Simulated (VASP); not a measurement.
# Ge2HS (v.n1) in VASP: single point with PBE

Aim: the single point of Ge2HS (v.n1) with PBE.

Everything below comes from runs of VASP 6.6.1. Logs are shortened: lines on timing, memory, paths and dates and some standing lists are left out, and cuts for length are marked.

### Step 1. The cell of the first run

The cell holds a slab with vacuum, 8 atoms: a = 4.074 Å, b = 4.074 Å, c = 23.038 Å, α = 90.00°, β = 90.00°, γ = 120.00°.

### Step 2. Single point, PBE

The input, INCAR:

```
SYSTEM = Ge2HS
  PREC = Accurate
  ENCUT = 410
  EDIFF = 1E-6
  ISMEAR = 0
  SIGMA = 0.03
  LREAL = .False.
  LASPH = .True.
  NELM = 120
  ALGO = Normal
  ISIF = 2
  LWAVE = .False.
  LCHARG = .True.
  LDIPOL = .True.
  IDIPOL = 3
  DIPOL = 0.5 0.5 0.500
  GGA = PE
  LELF = .True.
  LVHAR = .True.
  LVACPOTAV = .True.
  NBANDS = 45
  GGA_COMPAT = .False.
  NELMDL = -8
```

The input, KPOINTS:

```
regular mesh
0
Gamma
  9 9 1
  0 0 0
```

The input, POSCAR:

```
Ge2HS
1.0
    4.0736807566      0.0000000000      0.0000000000
   -2.0368404290      3.5279110019      0.0000000000
    0.0000000000      0.0000000000     23.0376963052
Ge S H
4 2 2
Direct
    0.0109554798      0.0048243372      0.4109404146
    0.6758089248      0.3372567066      0.4460828267
    0.6572782669      0.3292955008      0.5538962109
    0.3221258967      0.6617247084      0.5890423494
    0.2756695299      0.6383922707      0.6870181543
    0.0579418240      0.0284040433      0.3129721579
    0.6562566323      0.8284874006      0.6963446147
   -0.3227035544     -0.1617179676      0.3037032716
```

Potentials or basis: VASP PAW PBE potentials, release 64 (Ge_d, S, H).

Run with:

```console
$ cat potpaw_PBE.64/Ge_d/POTCAR potpaw_PBE.64/S/POTCAR potpaw_PBE.64/H/POTCAR > POTCAR
$ mpirun -np 1 vasp_std > vasp.out
```

OUTCAR:

```text
SYSTEM = Ge2HS
   PREC = Accurate
   ENCUT = 410
   EDIFF = 1E-6
   ISMEAR = 0
   LREAL = .False.
   LASPH = .True.
   NELM = 120
   ISIF = 2
   GGA = PE
   NELMDL = -8

 ion  position               nearest neighbor table
   1  0.011  0.005  0.411-   6 2.26   2 2.48   2 2.49   2 2.49
   2  0.676  0.337  0.446-   1 2.48   3 2.48   1 2.49   1 2.49
   3  0.657  0.329  0.554-   4 2.48   2 2.48   4 2.49   4 2.49
   4  0.322  0.662  0.589-   5 2.26   3 2.48   3 2.49   3 2.49
   5  0.276  0.638  0.687-   7 1.36   4 2.26
   6  0.058  0.028  0.313-   8 1.36   1 2.26
   7  0.656  0.828  0.696-   5 1.36
   8  0.677  0.838  0.304-   6 1.36

  LATTYP: Found a hexagonal cell.
 ALAT       =     4.0736807566
 C/A-ratio  =     5.6552532419

  Lattice vectors:

 A1 = (   4.0736807566,   0.0000000000,   0.0000000000)
 A2 = (  -2.0368404290,   3.5279110019,   0.0000000000)
 A3 = (   0.0000000000,   0.0000000000,  23.0376963052)

Analysis of symmetry for initial positions (statically):
=====================================================================
 Subroutine PRICEL returns:
 Original cell was already a primitive cell.

 Routine SETGRP: Setting up the symmetry group for a
 hexagonal supercell.

 Subroutine GETGRP returns: Found  1 space group operations
 (whereof  1 operations were pure point group operations)
 out of a pool of 24 trial point group operations.

The static configuration has the point symmetry C_1 .

Analysis of symmetry for dynamics (positions and initial velocities):
=====================================================================
 Subroutine PRICEL returns:
 Original cell was already a primitive cell.

 Routine SETGRP: Setting up the symmetry group for a
 hexagonal supercell.

 Subroutine GETGRP returns: Found  1 space group operations
 (whereof  1 operations were pure point group operations)
 out of a pool of 24 trial point group operations.

The dynamic configuration has the point symmetry C_1 .

 Subroutine INISYM returns: Found  1 space group operations
 (whereof  1 operations are pure point group operations),
 and found     1 'primitive' translations

----------------------------------------------------------------------------------------

                                     Primitive cell

  volume of cell :     331.0882

  direct lattice vectors                    reciprocal lattice vectors
     4.073680757  0.000000000  0.000000000     0.245478244  0.141726935  0.000000000
    -2.036840429  3.527911002  0.000000000     0.000000000  0.283453862  0.000000000
     0.000000000  0.000000000 23.037696305     0.000000000  0.000000000  0.043407118

  length of vectors
     4.073680757  4.073680764 23.037696305     0.283453863  0.283453862  0.043407118

  position of ions in fractional coordinates (direct lattice)
     0.010955480  0.004824337  0.410940415
     0.675808925  0.337256707  0.446082827
     0.657278267  0.329295501  0.553896211
     0.322125897  0.661724708  0.589042349
     0.275669530  0.638392271  0.687018154
     0.057941824  0.028404043  0.312972158
     0.656256632  0.828487401  0.696344615
     0.677296446  0.838282032  0.303703272

  ion indices of the primitive-cell ions
   primitive index   ion index
                 1           1
                 2           2
                 3           3
                 4           4
                 5           5
                 6           6
                 7           7
                 8           8

----------------------------------------------------------------------------------------

 KPOINTS: regular mesh

Automatic generation of k-mesh.
 Grid dimensions read from file:
 generate k-points for:    9    9    1

 Generating k-lattice:

  Cartesian coordinates                     Fractional coordinates (reciprocal lattice)
     0.027275360  0.015747437  0.000000000     0.111111111  0.000000000  0.000000000
     0.000000000  0.031494874  0.000000000     0.000000000  0.111111111  0.000000000
     0.000000000  0.000000000  0.043407118     0.000000000  0.000000000  1.000000000

  Length of vectors
     0.031494874  0.031494874  0.043407118

  Shift w.r.t. Gamma in fractional coordinates (k-lattice)
     0.000000000  0.000000000  0.000000000

 Subroutine IBZKPT returns following result:
 ===========================================

 Found     41 irreducible k-points:

 Following reciprocal coordinates:
            Coordinates               Weight
  0.000000  0.000000  0.000000      1.000000
  0.111111 -0.000000  0.000000      2.000000
  0.000000  0.111111  0.000000      2.000000
 -0.111111  0.111111  0.000000      2.000000
  0.222222  0.000000  0.000000      2.000000
  0.000000  0.222222  0.000000      2.000000
[... 16 lines left out ...]
  0.333333  0.111111  0.000000      2.000000
 -0.111111  0.444444  0.000000      2.000000
 [... further k-points ...]
   k-points           NKPTS =     41   k-points in BZ     NKDIM =     41   number of bands    NBANDS=     45
   number of dos      NEDOS =    301   number of ions     NIONS =      8
   total plane-waves  NPLWV = 125440
   dimension x,y,z NGX =    28 NGY =   28 NGZ =  160
   dimension x,y,z NGXF=    56 NGYF=   56 NGZF=  320
   ions per type =               4   2   2
   NGX,Y,Z   is equivalent  to a cutoff of  11.43, 11.43, 11.55 a.u.
   NGXF,Y,Z  is equivalent  to a cutoff of  22.85, 22.85, 23.09 a.u.
 SYSTEM =  Ge2HS
   PREC   = accura    normal or accurate (medium, high low for compatibility)
   ISTART =      0    job   : 0-new  1-cont  2-samecut
   ICHARG =      2    charge: 1-file 2-atom 10-const
   ISPIN  =      1    spin polarized calculation?
   LNONCOLLINEAR =      F non collinear calculations
   LSORBIT =      F    spin-orbit coupling
   LASPH  =      T    aspherical Exc in radial PAW
   ENCUT  =  410.0 eV  30.13 Ry    5.49 a.u.   6.73  6.73 38.04*2*pi/ulx,y,z
   NELM   =    120;   NELMIN=  2; NELMDL= -8     # of ELM steps
   EDIFF  = 0.1E-05   stopping-criterion for ELM
   LREAL  =      F    real-space projection
   EDIFFG = 0.1E-04   stopping-criterion for IOM
   NSW    =      0    number of steps for IOM
   IBRION =     -1    ionic relax: 0-MD 1-quasi-New 2-CG
   NFREE  =      0    steps in history (QN), initial steepest desc. (CG)
   ISIF   =      2    stress and relaxation
   ISYM   =      2    0-nonsym 1-usesym 2-fastsym
   POTIM  = 0.5000    time-step for ionic-motion
   TEBEG  =    0.0;   TEEND  =   0.0 temperature during run
   PSTRESS=    0.0 pullay stress
   NELECT =      70.0000    total number of electrons
   NUPDOWN=      -1.0000    fix difference up-down
   EMIN   =  10.00;   EMAX   =-10.00  energy-range for DOS
   EFERMI =   0.00;   METHOD = LEGACY
   ISMEAR =     0;   SIGMA  =   0.03  broadening in eV -4-tet -1-fermi 0-gaus
   EFERMI_NEDOS =   21; number of points for ismear=-14 and -15
   IALGO  =     38    algorithm
   IMIX   =      4    mixing-type and parameters
     AMIX     =   0.40;   BMIX     =  1.00
     AMIX_MAG =   1.60;   BMIX_MAG =  1.00
  volume/ion in A,a.u.               =      41.39       279.29
  Fermi-wavevector in a.u.,A,eV,Ry     =   0.975273  1.842999 12.941288  0.951158
  Thomas-Fermi vector in A             =   2.105800
   LORBIT       =      0    0 simple, 1 ext, 2 COOP (PROOUT), +10 PAW based schemes
   GGA     = PE    functional components
   LHFCALC =     F    Hartree Fock is set to
   AEXX    =    0.0000 exact exchange contribution
   IVDW    =     0    specifies the selected vdW correction
   LEPSILON=     F    determine dielectric tensor
   LRPA    =     F    only Hartree local field effects (RPA)
 non-spin polarized calculation
 Gauss-broadening in eV      SIGMA  =   0.03
  energy-cutoff  :      410.00
  volume of cell :      331.09
 maximum number of plane-waves:      6271
   NGX = 13   NGY = 13   NGZ = 77

 dipolmoment           0.000000      0.000000     -0.000000 electrons x Angstroem

 number of electron      70.0000020 magnetization

 dipolmoment           0.000000      0.000000      0.000026 electrons x Angstroem

 Free energy of the ion-electron system (eV)
  ---------------------------------------------------
  ext. energy  EPLUGINS =         0.00000000
  ---------------------------------------------------
  free energy    TOTEN  =       -33.84159479 eV

  energy without entropy =      -33.84153514  energy(sigma->0) =      -33.84156496

 E-fermi :  -0.8067     XC(G=0):  -4.8033

 val. band max:       -0.8488798696   @ k =   0.0000   0.0000   0.0000
 cond. band min:      -0.7628017787   @ k =   0.0000   0.0000   0.0000
 fundamental gap:      0.0860780909
 Fermi energy:        -0.8066661454

 k-point     1 :       0.0000    0.0000    0.0000
  band No.  band energies     occupation
      1     -25.7977      2.00000
      2     -25.7966      2.00000
      3     -25.7945      2.00000
      4     -25.7919      2.00000
      5     -25.7791      2.00000
      6     -25.7787      2.00000
[... 37 lines left out ...]
     44       2.7713      0.00000
     45       2.9582      0.00000

 k-point     2 :       0.1111   -0.0000    0.0000
  band No.  band energies     occupation
      1     -25.8015      2.00000
      2     -25.7984      2.00000
      3     -25.7970      2.00000
      4     -25.7940      2.00000
      5     -25.7793      2.00000
      6     -25.7784      2.00000
[... 37 lines left out ...]
     44       3.2058      0.00000
     45       3.2984      0.00000

 k-point     3 :       0.0000    0.1111    0.0000
  band No.  band energies     occupation
      1     -25.8006      2.00000
      2     -25.7999      2.00000
      3     -25.7967      2.00000
      4     -25.7948      2.00000
      5     -25.7780      2.00000
      6     -25.7769      2.00000
[... 37 lines left out ...]
     44       3.2169      0.00000
     45       3.3021      0.00000

 k-point     4 :      -0.1111    0.1111    0.0000
  band No.  band energies     occupation
      1     -25.8006      2.00000
      2     -25.7999      2.00000
      3     -25.7966      2.00000
      4     -25.7948      2.00000
      5     -25.7781      2.00000
      6     -25.7769      2.00000
[... 901 lines left out ...]
     44       4.3338      0.00000
     45       4.4270      0.00000

 k-point    23 :       0.3333    0.1111    0.0000
  band No.  band energies     occupation
      1     -25.8104      2.00000
      2     -25.8084      2.00000
      3     -25.8040      2.00000
      4     -25.7998      2.00000
      5     -25.7842      2.00000
      6     -25.7742      2.00000
[... 37 lines left out ...]
     44       4.8162      0.00000
     45       5.2634      0.00000

 k-point    24 :      -0.1111    0.4444    0.0000
  band No.  band energies     occupation
      1     -25.8118      2.00000
      2     -25.8103      2.00000
      3     -25.8019      2.00000
      4     -25.7967      2.00000
      5     -25.7847      2.00000
      6     -25.7722      2.00000
[... 37 lines left out ...]
     44       4.8951      0.00000
     45       5.1152      0.00000

 [... further k-points ...]

------------------------ aborting loop because EDIFF is reached ----------------------------------------

  FORCE on cell =-STRESS in cart. coord.  units (eV):
  Direction    XX          YY          ZZ          XY          YZ          ZX
  --------------------------------------------------------------------------------------
  -------------------------------------------------------------------------------------
  Total        0.0701657      0.5548380     -0.4728793     -0.4215079     -0.0246794     -0.0199664
  in kB        0.3395406      2.6849311     -2.2883225     -2.0397296     -0.1194268     -0.0966199
  external PRESSURE =       0.2453831 kB  Pullay stress =       0.0000000 kB

 VOLUME and BASIS-vectors are now :
 -----------------------------------------------------------------------------
  energy-cutoff  :      410.00
  volume of cell :      331.09
      direct lattice vectors                 reciprocal lattice vectors
     4.073680757  0.000000000  0.000000000     0.245478244  0.141726935  0.000000000
    -2.036840429  3.527911002  0.000000000     0.000000000  0.283453862  0.000000000
     0.000000000  0.000000000 23.037696305     0.000000000  0.000000000  0.043407118

 POSITION                                       TOTAL-FORCE (eV/Angst)
 -----------------------------------------------------------------------------------
      0.03480      0.01702      9.46712        -0.001402     -0.002467     -0.015837
      2.06609      1.18981     10.27672         0.000138      0.004838     -0.008029
      2.00682      1.16173     12.76049        -0.001472     -0.006602      0.007670
     -0.03559      2.33451     13.57018         0.005664      0.005841      0.017653
     -0.17731      2.25219     15.82732         0.041457      0.022210     -0.008660
      0.17818      0.10021      7.21016        -0.045095     -0.024252      0.011489
      0.98588      2.92283     16.04218        -0.044610     -0.025071     -0.016430
      1.05164      2.95738      6.99662         0.045320      0.025503      0.012144
 -----------------------------------------------------------------------------------
    total drift:                               -0.000947     -0.000564     -0.001332

  FREE ENERGIE OF THE ION-ELECTRON SYSTEM (eV)
  ---------------------------------------------------
  free  energy   TOTEN  =       -33.8415947856 eV

  energy  without entropy=      -33.8415351381  energy(sigma->0) =      -33.84156496

 vacuum level on the upper side and lower side of the slab         3.976         3.975
```

It took 46 min on 1 thread of AMD EPYC 7R13 (Zen 3), shared host; peak memory 0.52 GiB.

Results:

| Property | Result |
| --- | --- |
| Free energy | -33.8416 eV |
| Largest force | 0.054 eV/Å |
| Band gap on the k mesh | 0.09 eV, direct |

Forces on the atoms (eV/Å):
```
Ge  -0.001 -0.002 -0.016
Ge   0.000  0.005 -0.008
Ge  -0.001 -0.007  0.008
Ge   0.006  0.006  0.018
S    0.041  0.022 -0.009
S   -0.045 -0.024  0.011
H   -0.045 -0.025 -0.016
H    0.045  0.026  0.012
```
